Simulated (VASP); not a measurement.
Input of a VASP 6.6.1 run:

INCAR

```
SYSTEM = Hf8O15
  PREC = Accurate
  ENCUT = 520
  EDIFF = 1E-6
  ISMEAR = -1
  SIGMA = 0.01
  LREAL = .FALSE.
  LASPH = .TRUE.
  NELM = 120
  ALGO = Normal
  ISIF = 2
  LWAVE = .FALSE.
  LCHARG = .TRUE.
  GGA = PE
  LELF = .TRUE.
  LVHAR = .TRUE.
  NBANDS = 102
  NELECT = 168.0
  GGA_COMPAT = .FALSE.
```

Contents of KPOINTS:

```
regular mesh
0
G
  1 1 1
  0 0 0
```

File POSCAR:

```
Hf8O15
1.0
    0.0000000000      5.0690718900      5.1011025500
    5.2936327600      0.0000000000      5.1011025500
    5.2936327600      5.0690718900      0.0000000000
Hf O
8 15
Direct
    0.2426330174      0.0092088123      0.0248713757
    0.7646153066      0.5103923876      0.5202869677
    0.2603545940      0.4754204592      1.0163027785
    0.7792208660      0.9770533732      0.4946981353
    0.2316552557      0.0145228965      0.5132963019
    0.7237314854      0.5294336759      0.0100795713
    0.2465762100      0.4972996409      0.4590241597
    0.7544552824      0.9931392646      0.9729500869
    0.0438274122      0.3358785398      0.0330541173
    0.5367993775      0.8182749289      0.5418026070
    0.9028897871      0.9643383085      0.1686241148
    0.1111342718      0.3886776757      0.3553501363
    0.6068716172      0.8833168128      0.8517825824
    0.3402978977      0.6496637724      0.1140095278
    0.8423960834      0.1550384810      0.6095119107
    0.1442450364      0.8423508908      0.4120272085
    0.6054454457      0.3762521287      0.8732727817
    0.3968505066      0.0964432422      0.1456827341
    0.9008129004      0.5886109890      0.6502465777
    0.2161691004      0.1640479175      0.7099601993
    0.7184063239      0.6533953467      0.2111066328
    0.0929905595      0.7763591461      0.8285264561
    0.5760766383      0.2957286149      0.3553834204
```

Potentials or basis: VASP PAW PBE potentials, release 64 (Hf_pv, O).

The run is started by

```console
$ cat potpaw_PBE.64/Hf_pv/POTCAR potpaw_PBE.64/O/POTCAR > POTCAR
$ mpirun -np 1 vasp_gam > vasp.out
```

(1) Predict the largest force.

Answers

(1) 0.214 eV/Å.

Caveat: the k points lie up to 1.06 Å⁻¹ apart; the cell carries a net charge on a neutralising background, which shifts energy and pressure.

Timing: the PBE single point behind this (23 atoms in its input) took 41 s of wall time on one MPI rank of AMD EPYC 9R45 (Zen 5). The host was shared with other jobs.
